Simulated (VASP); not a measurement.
# Zr4Si8H in VASP: notebook, part 2 of 2

VASP 6.6.1.

### Step 3. Single point, PBEsol

INCAR

```
  PREC = Accurate
  ENCUT = 520
  EDIFF = 1E-6
  ISMEAR = 0
  SIGMA = 0.1
  LREAL = False
  LASPH = True
  NELM = 100
  ALGO = Normal
  ISIF = 2
  LWAVE = False
  LCHARG = True
  LDIPOL = True
  IDIPOL = 3
  DIPOL = 0.5 0.5 0.482
  GGA = PS
  LELF = True
  LVHAR = True
  LVACPOTAV = True
  NBANDS = 52
```

KPOINTS

```
regular mesh
0
Gamma
  8 8 1
```

POSCAR

```
Zr4Si8H
1.0
    3.6567655750      0.0000000000      0.0000000000
    0.0000000000      3.6742585520      0.0000000000
    0.0000000000      0.0000000000     31.4530958601
Si Zr H
8 4 1
Direct
    0.2500000000      0.5000000000      0.2702436682
    0.7500000000      0.0000000000      0.2704583514
    0.2500000000      0.0000000000      0.3611375859
    0.7500000000      0.0000000000      0.4111138191
    0.2500000000      0.0000000000      0.5024279006
    0.7500000000      0.5000000000      0.5023556793
    0.2500000000      0.5000000000      0.5953667887
    0.7500000000      0.5000000000      0.6480932133
    0.7500000000      0.5000000000      0.3376312043
    0.2500000000      0.5000000000      0.4346202008
    0.7500000000      0.0000000000      0.5691137127
    0.2500000000      0.0000000000      0.6619846606
    0.2500000000      0.5000000000      0.7066195493
```

Potentials or basis: VASP PAW PBE potentials, release 64 (Si, Zr_sv, H).

Launch:

```
$ cat potpaw_PBE.64/Si/POTCAR potpaw_PBE.64/Zr_sv/POTCAR potpaw_PBE.64/H/POTCAR > POTCAR
$ mpirun -np 1 vasp_std > vasp.out
```

OUTCAR:

```text
PREC = Accurate
   ENCUT = 520
   EDIFF = 1E-6
   ISMEAR = 0
   LREAL = False
   LASPH = True
   NELM = 100
   ISIF = 2
   GGA = PS

 ion  position               nearest neighbor table
   1  0.250  0.500  0.270-   2 2.59   2 2.59   2 2.59   2 2.59   9 2.80   9 2.80
   2  0.750  0.000  0.270-   1 2.59   1 2.59   1 2.59   1 2.59   9 2.80   9 2.80
   3  0.250  0.000  0.361-   4 2.41   4 2.41   9 2.70   9 2.70   9 2.70   9 2.70  10 2.95  10 2.95

   4  0.750  0.000  0.411-   3 2.41   3 2.41  10 2.70  10 2.70  10 2.70  10 2.70   9 2.95   9 2.95

   5  0.250  0.000  0.502-   6 2.59   6 2.59   6 2.59   6 2.59  11 2.78  11 2.78  10 2.81  10 2.81
[... 7 lines left out ...]
   9  0.750  0.500  0.338-   3 2.70   3 2.70   3 2.70   3 2.70   1 2.80   1 2.80   2 2.80   2 2.80
                             4 2.95   4 2.95  10 3.56  10 3.56
  10  0.250  0.500  0.435-   4 2.70   4 2.70   4 2.70   4 2.70   6 2.81   6 2.81   5 2.81   5 2.81
                             3 2.95   3 2.95   9 3.56   9 3.56
  11  0.750  0.000  0.569-   7 2.72   7 2.72   7 2.72   7 2.72   5 2.78   5 2.78   6 2.79   6 2.79
                             8 3.09   8 3.09  12 3.45  12 3.45
  12  0.250  0.000  0.662-  13 2.31  13 2.31   8 2.63   8 2.63   8 2.63   8 2.63   7 2.79   7 2.79
                            11 3.45  11 3.45
  13  0.250  0.500  0.707-  12 2.31  12 2.31

  LATTYP: Found a simple orthorhombic cell.
 ALAT       =     3.6567655750
 B/A-ratio  =     1.0047837294
 C/A-ratio  =     8.6013432404

  Lattice vectors:

 A1 = (   3.6567655750,   0.0000000000,   0.0000000000)
 A2 = (   0.0000000000,   3.6742585520,   0.0000000000)
 A3 = (   0.0000000000,   0.0000000000,  31.4530958601)

Analysis of symmetry for initial positions (statically):
=====================================================================
 Subroutine PRICEL returns:
 Original cell was already a primitive cell.

 Routine SETGRP: Setting up the symmetry group for a
 simple orthorhombic supercell.

 Subroutine GETGRP returns: Found  4 space group operations
 (whereof  2 operations were pure point group operations)
 out of a pool of  8 trial point group operations.

The static configuration has the point symmetry C_1h.
 The point group associated with its full space group is C_2v.

Analysis of symmetry for dynamics (positions and initial velocities):
=====================================================================
 Subroutine PRICEL returns:
 Original cell was already a primitive cell.

 Routine SETGRP: Setting up the symmetry group for a
 simple orthorhombic supercell.

 Subroutine GETGRP returns: Found  4 space group operations
 (whereof  2 operations were pure point group operations)
 out of a pool of  8 trial point group operations.

The dynamic configuration has the point symmetry C_1h.
 The point group associated with its full space group is C_2v.

 Subroutine INISYM returns: Found  4 space group operations
 (whereof  2 operations are pure point group operations),
 and found     1 'primitive' translations

----------------------------------------------------------------------------------------

                                     Primitive cell

  volume of cell :     422.6007

  direct lattice vectors                    reciprocal lattice vectors
     3.656765575  0.000000000  0.000000000     0.273465712  0.000000000  0.000000000
     0.000000000  3.674258552  0.000000000     0.000000000  0.272163754  0.000000000
     0.000000000  0.000000000 31.453095860     0.000000000  0.000000000  0.031793373

  length of vectors
[... 100 lines left out ...]
   LASPH  =      T    aspherical Exc in radial PAW
   ENCUT  =  520.0 eV  38.22 Ry    6.18 a.u.   6.80  6.83 58.48*2*pi/ulx,y,z
   NELM   =    100;   NELMIN=  2; NELMDL= -5     # of ELM steps
   EDIFF  = 0.1E-05   stopping-criterion for ELM
   LREAL  =      F    real-space projection
   EDIFFG = 0.1E-04   stopping-criterion for IOM
   NSW    =      0    number of steps for IOM
   IBRION =     -1    ionic relax: 0-MD 1-quasi-New 2-CG
   NFREE  =      0    steps in history (QN), initial steepest desc. (CG)
   ISIF   =      2    stress and relaxation
   ISYM   =      2    0-nonsym 1-usesym 2-fastsym
   POTIM  = 0.5000    time-step for ionic-motion
   TEBEG  =    0.0;   TEEND  =   0.0 temperature during run
   PSTRESS=    0.0 pullay stress
   NELECT =      81.0000    total number of electrons
   NUPDOWN=      -1.0000    fix difference up-down
   EMIN   =  10.00;   EMAX   =-10.00  energy-range for DOS
   EFERMI =   0.00;   METHOD = LEGACY
   ISMEAR =     0;   SIGMA  =   0.10  broadening in eV -4-tet -1-fermi 0-gaus
   EFERMI_NEDOS =   21; number of points for ismear=-14 and -15
   IALGO  =     38    algorithm
   IMIX   =      4    mixing-type and parameters
     AMIX     =   0.40;   BMIX     =  1.00
     AMIX_MAG =   1.60;   BMIX_MAG =  1.00
  volume/ion in A,a.u.               =      32.51       219.37
  Fermi-wavevector in a.u.,A,eV,Ry     =   0.943901  1.783714 12.122097  0.890949
  Thomas-Fermi vector in A             =   2.071653
   LORBIT       =      0    0 simple, 1 ext, 2 COOP (PROOUT), +10 PAW based schemes
   GGA     = PS    functional components
   LHFCALC =     F    Hartree Fock is set to
   AEXX    =    0.0000 exact exchange contribution
   IVDW    =     0    specifies the selected vdW correction
   LEPSILON=     F    determine dielectric tensor
   LRPA    =     F    only Hartree local field effects (RPA)
 non-spin polarized calculation
 Gauss-broadening in eV      SIGMA  =   0.10
  energy-cutoff  :      520.00
  volume of cell :      422.60
 maximum number of plane-waves:     11452
 NGX is ok and might be reduce to    28

 dipolmoment           0.000000      0.000000      0.206810 electrons x Angstroem

 number of electron      80.9999998 magnetization

 dipolmoment           0.000000      0.000000     -0.037173 electrons x Angstroem

 Free energy of the ion-electron system (eV)
  ---------------------------------------------------
  ext. energy  EPLUGINS =         0.00000000
  ---------------------------------------------------
  free energy    TOTEN  =       -91.24348877 eV

  energy without entropy =      -91.21543313  energy(sigma->0) =      -91.22946095

 E-fermi :   2.0412     XC(G=0):  -5.9912

 val. band max:        2.0412044781   @ k =   0.2500   0.3750   0.0000
 cond. band min:       2.0510710465   @ k =   0.2500   0.2500   0.0000
 fundamental gap:      0.0098665684
 Fermi energy:         2.0412422818

 k-point     1 :       0.0000    0.0000    0.0000
  band No.  band energies     occupation
      1     -46.7378      2.00000
      2     -46.3573      2.00000
      3     -46.2976      2.00000
      4     -46.2448      2.00000
      5     -24.9699      2.00000
      6     -24.8328      2.00000
[... 1309 lines left out ...]
     51       5.4705      0.00000
     52       5.5424      0.00000

 [... further k-points ...]

------------------------ aborting loop because EDIFF is reached ----------------------------------------

  FORCE on cell =-STRESS in cart. coord.  units (eV):
  Direction    XX          YY          ZZ          XY          YZ          ZX
  --------------------------------------------------------------------------------------
  -------------------------------------------------------------------------------------
  Total       -1.6310028     -3.7279081      0.4673329      0.0000000      0.0000000      0.0000000
  in kB       -6.1835097    -14.1333642      1.7717675      0.0000000      0.0000000      0.0000000
  external PRESSURE =      -6.1817021 kB  Pullay stress =       0.0000000 kB

 VOLUME and BASIS-vectors are now :
 -----------------------------------------------------------------------------
  energy-cutoff  :      520.00
  volume of cell :      422.60
      direct lattice vectors                 reciprocal lattice vectors
     3.656765575  0.000000000  0.000000000     0.273465712  0.000000000  0.000000000
     0.000000000  3.674258552  0.000000000     0.000000000  0.272163754  0.000000000
     0.000000000  0.000000000 31.453095860     0.000000000  0.000000000  0.031793373

 POSITION                                       TOTAL-FORCE (eV/Angst)
 -----------------------------------------------------------------------------------
      0.91419      1.83713      8.50000         0.000000      0.000000     -0.176547
      2.74257      0.00000      8.50675         0.000000      0.000000     -0.268558
      0.91419      0.00000     11.35890         0.000000      0.000000     -0.366340
      2.74257      0.00000     12.93080         0.000000      0.000000      0.049461
      0.91419      0.00000     15.80291         0.000000      0.000000     -0.025097
      2.74257      1.83713     15.80064         0.000000      0.000000      0.005119
      0.91419      1.83713     18.72613         0.000000      0.000000     -0.281846
      2.74257      1.83713     20.38454         0.000000      0.000000     -0.468343
      2.74257      1.83713     10.61955         0.000000      0.000000      0.696639
      0.91419      1.83713     13.67015         0.000000      0.000000      0.082991
      2.74257      0.00000     17.90039         0.000000      0.000000      0.022080
      0.91419      0.00000     20.82147         0.000000      0.000000      1.553054
      0.91419      1.83713     22.22537         0.000000      0.000000     -0.822612
 -----------------------------------------------------------------------------------
    total drift:                               -0.000000      0.000000      0.000038

  FREE ENERGIE OF THE ION-ELECTRON SYSTEM (eV)
  ---------------------------------------------------
  free  energy   TOTEN  =       -91.2434887714 eV

  energy  without entropy=      -91.2154331318  energy(sigma->0) =      -91.22946095

 vacuum level on the upper side and lower side of the slab         6.810         7.311
```

Wall time 49 min (1 thread of Intel Xeon 8259CL, shared host); peak memory 0.71 GiB.

Results:

- Free energy: -91.2435 eV
- Largest force: 1.553 eV/Å
- Band gap on the k mesh: zero (an odd number of electrons rules out a gap without spin polarisation)

Forces on the atoms (eV/Å):
```
Si   0.000  0.000 -0.177
Si   0.000  0.000 -0.269
Si   0.000  0.000 -0.366
Si   0.000  0.000  0.049
Si   0.000  0.000 -0.025
Si   0.000  0.000  0.005
Si   0.000  0.000 -0.282
Si   0.000  0.000 -0.468
Zr   0.000  0.000  0.697
Zr   0.000  0.000  0.083
Zr   0.000  0.000  0.022
Zr   0.000  0.000  1.553
H    0.000  0.000 -0.823
```

Levels at points of the mesh, in eV from the Fermi level:
```tsv
k point	band 38	band 39	band 40	band 41	band 42	band 43
(0.00, 0.00, 0.00)	-1.28	-1.15	0.15	0.46	0.92	1.26
(0.50, 0.00, 0.00)	-0.47	-0.38	-0.10	0.00	0.52	0.55
(0.00, 0.50, 0.00)	-0.44	-0.35	-0.34	0.07	0.23	0.85
(0.50, 0.50, 0.00)	-1.93	-1.90	-0.35	-0.33	0.51	2.37
```

Caveat: the PAW data sets were made with another functional, which shifts forces and pressure a little; an odd number of electrons without spin polarisation forces a metal; a magnetic or distorted state may lie lower.
